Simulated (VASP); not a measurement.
Wanted: the native input for a VASP 6.6.1 run.

```
Task                   : single point
Functional             : PBE
Potentials or basis    : VASP PAW PBE potentials, release 64 (In_d, Se)
Cutoff                 : 520 eV
k mesh                 : 12 × 12 × 12
Occupations            : gaussian, width 0.1 eV
Spin                   : no spin polarisation
Dipole correction      : no
Further INCAR settings : ALGO = Normal; EDIFF = 1e-07; NBANDS = 30
```

The structure of In3Se lies in POSCAR:

```
In3Se
1.0
   -3.1351770669      3.1351770669      3.1351770669
    3.1351770669     -3.1351770669      3.1351770669
    3.1351770669      3.1351770669     -3.1351770669
In Se
3 1
Direct
    0.0000000000      0.5000000000      0.5000000000
    0.5000000000      0.0000000000      0.5000000000
    0.5000000000      0.5000000000      0.0000000000
    0.0000000000      0.0000000000      0.0000000000
```

These files were run (other wordings do the same):

INCAR

```
PREC     = Accurate       # precision mode
ENCUT    = 520            # plane-wave cutoff, eV
EDIFF    = 1E-7           # SCF threshold, eV
ISMEAR   = 0              # smearing method
SIGMA    = 0.1            # smearing width, eV
LREAL    = F              # projectors in reciprocal space
LASPH    = T              # aspherical terms in the spheres
NELM     = 60             # most SCF steps
ALGO     = Normal         # electronic algorithm
ISIF     = 2              # what is computed and relaxed
LWAVE    = F              # write WAVECAR
LCHARG   = F              # write CHGCAR
GGA      = PE             # functional
NBANDS   = 30             # bands
```

KPOINTS

```
regular mesh
0
Gamma
  12 12 12
```

Potentials or basis: VASP PAW PBE potentials, release 64 (In_d, Se).

Launch:

```sh
$ cat potpaw_PBE.64/In_d/POTCAR potpaw_PBE.64/Se/POTCAR > POTCAR
$ mpirun -np 1 vasp_std > vasp.out
```

Results of the run:

```json
{
 "Pressure": "-2.6 GPa",
 "Band gap on the k mesh": "zero (an odd number of electrons rules out a gap without spin polarisation)"
}
```

Caveat: spin-orbit coupling is left out, which moves the levels of the heavy elements.

Wall time 4.5 min on 1 thread of Intel(R) Xeon(R) Platinum 8375C CPU @ 2.90GHz (Ice Lake), with other jobs on the host, peak memory 0.4 GiB.
